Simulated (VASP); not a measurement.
# HfPb2 (Fd-3m) in VASP: a series of runs

HfPb2 is run at these levels: PBE; tasks: single point, relaxation of cell and atoms.

Program: VASP 6.6.1. These are calculated values, not measurements. Logs are shortened: lines on timing, memory, paths and dates and some standing lists are left out, and cuts for length are marked.

## Step 1: The cell of the first run

Symmetry: Fd-3m, No. 227, cubic system. Conventional cell: a = 8.827 Å, b = 8.827 Å, c = 8.827 Å, α = 90.00°, β = 90.00°, γ = 90.00°. Within 4.8 Å of Hf (site symmetry -43m) lie 12 Pb at 3.66 Å and 4 Hf at 3.82 Å. Within 4.1 Å of Pb (site symmetry -3m) lie 6 Pb at 3.12 Å and 6 Hf at 3.66 Å.

## Step 2: Single point, PBE

INCAR

```
PREC = Accurate ; ENCUT = 520
EDIFF = 1E-7 ; ISMEAR = 0
SIGMA = 0.1 ; LREAL = F
LASPH = T ; NELM = 100
ALGO = Fast ; ISIF = 2
LWAVE = F ; LCHARG = F
GGA = PE ; NBANDS = 47
```

KPOINTS

```
regular mesh
0
Gamma
  8 8 8
```

POSCAR

```
HfPb2
1.0
    0.0000000000      4.4136492374      4.4136492374
    4.4136492374      0.0000000000      4.4136492374
    4.4136492374      4.4136492374      0.0000000000
Hf Pb
2 4
Direct
    0.0000000000      0.0000000000      0.0000000000
    0.2500000000      0.2500000000      0.2500000000
    0.6250000000      0.6250000000      0.6250000000
    0.1250000000      0.6250000000      0.6250000000
    0.6250000000      0.6250000000      0.1250000000
    0.6250000000      0.1250000000      0.6250000000
```

Potentials or basis: VASP PAW PBE potentials, release 64 (Hf_pv, Pb_d).

Command:

```sh
> cat potpaw_PBE.64/Hf_pv/POTCAR potpaw_PBE.64/Pb_d/POTCAR > POTCAR
> mpirun -np 1 vasp_std > vasp.out
```

OUTCAR:

```text
PREC = Accurate
   ENCUT = 520
   EDIFF = 1E-7
   ISMEAR = 0
   LREAL = F
   LASPH = T
   NELM = 100
   ISIF = 2
   GGA = PE

 ion  position               nearest neighbor table
   1  0.000  0.000  0.000-   4 3.66   5 3.66   6 3.66   3 3.66   4 3.66   5 3.66   3 3.66   4 3.66
                             6 3.66   3 3.66   5 3.66   6 3.66   2 3.82   2 3.82   2 3.82   2 3.82
   2  0.250  0.250  0.250-   4 3.66   5 3.66   6 3.66   3 3.66   4 3.66   6 3.66   3 3.66   4 3.66
                             5 3.66   3 3.66   5 3.66   6 3.66   1 3.82   1 3.82   1 3.82   1 3.82
   3  0.625  0.625  0.625-   4 3.12   5 3.12   6 3.12   5 3.12   6 3.12   4 3.12   1 3.66   2 3.66
                             1 3.66   2 3.66   1 3.66   2 3.66
   4  0.125  0.625  0.625-   3 3.12   5 3.12   6 3.12   3 3.12   5 3.12   6 3.12   1 3.66   2 3.66
                             2 3.66   1 3.66   2 3.66   1 3.66
   5  0.625  0.625  0.125-   3 3.12   3 3.12   4 3.12   6 3.12   6 3.12   4 3.12   1 3.66   2 3.66
                             1 3.66   2 3.66   1 3.66   2 3.66
   6  0.625  0.125  0.625-   3 3.12   5 3.12   3 3.12   4 3.12   5 3.12   4 3.12   1 3.66   2 3.66
                             1 3.66   2 3.66   1 3.66   2 3.66

  LATTYP: Found a face centered cubic cell.
 ALAT       =     8.8272984748

  Lattice vectors:

 A1 = (   0.0000000000,   4.4136492374,   4.4136492374)
 A2 = (   4.4136492374,   0.0000000000,   4.4136492374)
 A3 = (   4.4136492374,   4.4136492374,   0.0000000000)

Analysis of symmetry for initial positions (statically):
=====================================================================
 Subroutine PRICEL returns:
 Original cell was already a primitive cell.

 Routine SETGRP: Setting up the symmetry group for a
 face centered cubic supercell.

 Subroutine GETGRP returns: Found 48 space group operations
 (whereof 24 operations were pure point group operations)
 out of a pool of 48 trial point group operations.

The static configuration has the point symmetry T_d .
 The point group associated with its full space group is O_h .

Analysis of symmetry for dynamics (positions and initial velocities):
=====================================================================
 Subroutine PRICEL returns:
 Original cell was already a primitive cell.

 Routine SETGRP: Setting up the symmetry group for a
 face centered cubic supercell.

 Subroutine GETGRP returns: Found 48 space group operations
 (whereof 24 operations were pure point group operations)
 out of a pool of 48 trial point group operations.

The dynamic configuration has the point symmetry T_d .
 The point group associated with its full space group is O_h .

 Subroutine INISYM returns: Found 48 space group operations
 (whereof 24 operations are pure point group operations),
 and found     1 'primitive' translations

[... 111 lines left out ...]
   TEBEG  =    0.0;   TEEND  =   0.0 temperature during run
   PSTRESS=    0.0 pullay stress
   NELECT =      76.0000    total number of electrons
   NUPDOWN=      -1.0000    fix difference up-down
   EMIN   =  10.00;   EMAX   =-10.00  energy-range for DOS
   EFERMI =   0.00;   METHOD = LEGACY
   ISMEAR =     0;   SIGMA  =   0.10  broadening in eV -4-tet -1-fermi 0-gaus
   EFERMI_NEDOS =   21; number of points for ismear=-14 and -15
   IALGO  =     68    algorithm
   IMIX   =      4    mixing-type and parameters
     AMIX     =   0.40;   BMIX     =  1.00
     AMIX_MAG =   1.60;   BMIX_MAG =  1.00
  volume/ion in A,a.u.               =      28.66       193.41
  Fermi-wavevector in a.u.,A,eV,Ry     =   1.247015  2.356516 21.157678  1.555045
  Thomas-Fermi vector in A             =   2.381166
   LORBIT       =      0    0 simple, 1 ext, 2 COOP (PROOUT), +10 PAW based schemes
   GGA     = PE    functional components
   LHFCALC =     F    Hartree Fock is set to
   AEXX    =    0.0000 exact exchange contribution
   IVDW    =     0    specifies the selected vdW correction
   LEPSILON=     F    determine dielectric tensor
   LRPA    =     F    only Hartree local field effects (RPA)
 non-spin polarized calculation
 RMM-DIIS sequential band-by-band and
 Gauss-broadening in eV      SIGMA  =   0.10
  energy-cutoff  :      520.00
  volume of cell :      171.96
 maximum number of plane-waves:      4656
 NGX is ok and might be reduce to    48

 number of electron      75.9999991 magnetization

 Free energy of the ion-electron system (eV)
  ---------------------------------------------------
  ext. energy  EPLUGINS =         0.00000000
  ---------------------------------------------------
  free energy    TOTEN  =       -30.04238694 eV

  energy without entropy =      -30.01216174  energy(sigma->0) =      -30.02727434

 E-fermi :   6.5358     XC(G=0): -10.3743

 val. band max:        6.5313598435   @ k =   0.5000   0.3750   0.1250
 cond. band min:       6.5363085328   @ k =   0.3750   0.3750   0.0000
 fundamental gap:      0.0049486892
 Fermi energy:         6.5357566221

 k-point     1 :       0.0000    0.0000    0.0000
  band No.  band energies     occupation
      1     -25.5616      2.00000
      2     -25.5616      2.00000
      3     -25.5616      2.00000
      4     -25.5335      2.00000
      5     -25.5335      2.00000
      6     -25.5335      2.00000
[... 1189 lines left out ...]
     46       8.6085      0.00000
     47       9.4099      0.00000

 [... further k-points ...]

------------------------ aborting loop because EDIFF is reached ----------------------------------------

  FORCE on cell =-STRESS in cart. coord.  units (eV):
  Direction    XX          YY          ZZ          XY          YZ          ZX
  --------------------------------------------------------------------------------------
  -------------------------------------------------------------------------------------
  Total       -0.1663018     -0.1663018     -0.1663018      0.0000000      0.0000000      0.0000000
  in kB       -1.5494736     -1.5494736     -1.5494736      0.0000000      0.0000000      0.0000000
  external PRESSURE =      -1.5494736 kB  Pullay stress =       0.0000000 kB

 VOLUME and BASIS-vectors are now :
 -----------------------------------------------------------------------------
  energy-cutoff  :      520.00
  volume of cell :      171.96
      direct lattice vectors                 reciprocal lattice vectors
     0.000000000  4.413649237  4.413649237    -0.113284942  0.113284942  0.113284942
     4.413649237  0.000000000  4.413649237     0.113284942 -0.113284942  0.113284942
     4.413649237  4.413649237  0.000000000     0.113284942  0.113284942 -0.113284942

 POSITION                                       TOTAL-FORCE (eV/Angst)
 -----------------------------------------------------------------------------------
      0.00000      0.00000      0.00000        -0.000000     -0.000000     -0.000000
      2.20682      2.20682      2.20682         0.000000      0.000000      0.000000
      5.51706      5.51706      5.51706         0.000000     -0.000000     -0.000000
      5.51706      3.31024      3.31024         0.000000     -0.000000     -0.000000
      3.31024      3.31024      5.51706         0.000000     -0.000000     -0.000000
      3.31024      5.51706      3.31024         0.000000     -0.000000     -0.000000
 -----------------------------------------------------------------------------------
    total drift:                                0.000000      0.000000      0.000000

  FREE ENERGIE OF THE ION-ELECTRON SYSTEM (eV)
  ---------------------------------------------------
  free  energy   TOTEN  =       -30.0423869417 eV

  energy  without entropy=      -30.0121617359  energy(sigma->0) =      -30.02727434
```

stdout:

```text
POSCAR found type information on POSCAR HfPb
 POSCAR found :  2 types and       6 ions
 scaLAPACK will be used
 LDA part: xc-table for (Slater+PW92), standard interpolation
 POSCAR, INCAR and KPOINTS ok, starting setup
 FFT: planning ... GRIDC
 FFT: planning ... GRID_SOFT
 FFT: planning ... GRID
 WAVECAR not read
 entering main loop
```

It took 3.9 min on 1 thread of Intel Xeon 6975P-C (Granite Rapids), shared host; peak memory 0.43 GiB.

What came out:

```
Free energy            : -30.0424 eV
Pressure               : -0.2 GPa
Band gap on the k mesh : zero (bands 38 and 39 overlap by 0.77 eV)
```

Caveat: spin-orbit coupling is left out, which moves the levels of the heavy elements.

## Step 3: Relaxation of cell and atoms, PBE

This run uses another cell than the first one, of 27.32 Å³/atom.

INCAR

```
SYSTEM = HfPb2
PREC     = Accurate       ! precision mode
ENCUT    = 600            ! plane-wave cutoff, eV
EDIFF    = 1E-7           ! SCF threshold, eV
ISMEAR   = 0              ! smearing method
SIGMA    = 0.1            ! smearing width, eV
LREAL    = .FALSE.        ! projectors in reciprocal space
LASPH    = .TRUE.         ! aspherical terms in the spheres
NELM     = 80             ! most SCF steps
ALGO     = Fast           ! electronic algorithm
ISIF     = 3              ! what is computed and relaxed
LWAVE    = .FALSE.        ! write WAVECAR
LCHARG   = .FALSE.        ! write CHGCAR
GGA      = PE             ! functional
IBRION   = 2              ! ionic algorithm
NSW      = 100            ! ionic steps
EDIFFG   = -0.01          ! ionic threshold
```

KPOINTS

```
regular mesh
0
G
  8 8 8
  0 0 0
```

POSCAR: that of step 2 with these lines changed.

```diff
@@ -2,5 +2,5 @@
 1.0
-    0.0000000000      4.4136492374      4.4136492374
-    4.4136492374      0.0000000000      4.4136492374
-    4.4136492374      4.4136492374      0.0000000000
+    0.0000000000      4.3439539485      4.3439539485
+    4.3439539485      0.0000000000      4.3439539485
+    4.3439539485      4.3439539485      0.0000000000
 Hf Pb
```

Potentials or basis: VASP PAW PBE potentials, release 64 (Hf_pv, Pb_d).

Command:

```sh
> cat potpaw_PBE.64/Hf_pv/POTCAR potpaw_PBE.64/Pb_d/POTCAR > POTCAR
> mpirun -np 1 vasp_std > vasp.out
```

Run time: 14 min. Hardware: 1 thread of Intel Xeon 6975P-C (Granite Rapids), shared host; peak memory 0.52 GiB.

Results (log left out):

| Property | Result |
| --- | --- |
| Free energy | -30.0414 eV |
| Relaxed volume | 28.60 Å³/atom |
| Relaxed cell | a = 6.238 Å, b = 6.238 Å, c = 6.238 Å, α = 60.00°, β = 60.00°, γ = 60.00° |
| Space group after relaxing (to 0.1 Å) | Fd-3m (No. 227) |
| Energy gained by relaxing | 11.3 meV/atom |
| Ionic steps | 3 |
| Pressure after relaxing | 0.0 GPa |
| Band gap on the k mesh | zero (bands 38 and 39 overlap by 0.77 eV) |

The path:
| step | energy change (eV) | largest force (eV/Å) | pressure (GPa) | volume (Å³) |
| --- | --- | --- | --- | --- |
| 1 | 0.0000 | 0.0000 | 2.96 | 163.94 |
| 2 | -0.0466 | 0.0000 | -1.45 | 176.19 |
| 3 | -0.0678 | 0.0000 | 0.00 | 171.61 |

Final structure:
```cif
data_structure
_symmetry_space_group_name_H-M 'P 1'
_symmetry_Int_Tables_number 1
_cell_length_a 6.2376
_cell_length_b 6.2376
_cell_length_c 6.2376
_cell_angle_alpha 60.000
_cell_angle_beta 60.000
_cell_angle_gamma 60.000
_cell_volume 171.61
loop_
_atom_site_label
_atom_site_type_symbol
_atom_site_fract_x
_atom_site_fract_y
_atom_site_fract_z
_atom_site_occupancy
Hf1 Hf 0.00000 0.00000 0.00000 1
Hf2 Hf 0.25000 0.25000 0.25000 1
Pb1 Pb 0.62500 0.62500 0.62500 1
Pb2 Pb 0.12500 0.62500 0.62500 1
Pb3 Pb 0.62500 0.62500 0.12500 1
Pb4 Pb 0.62500 0.12500 0.62500 1
```

Levels at points of the mesh, in eV from the Fermi level:
```csv
k point,band 35,band 36,band 37,band 38,band 39,band 40,band 41,band 42
"(0.00, 0.00, 0.00)",-2.54,-2.54,-1.90,0.28,0.28,0.28,1.77,1.77
"(0.50, 0.00, 0.00)",-1.08,-0.98,-0.98,-0.50,-0.50,1.07,1.07,1.34
"(0.50, 0.50, 0.00)",-0.33,-0.33,-0.15,-0.15,-0.01,-0.01,0.23,0.23
```

Caveat: spin-orbit coupling is left out, which moves the levels of the heavy elements.
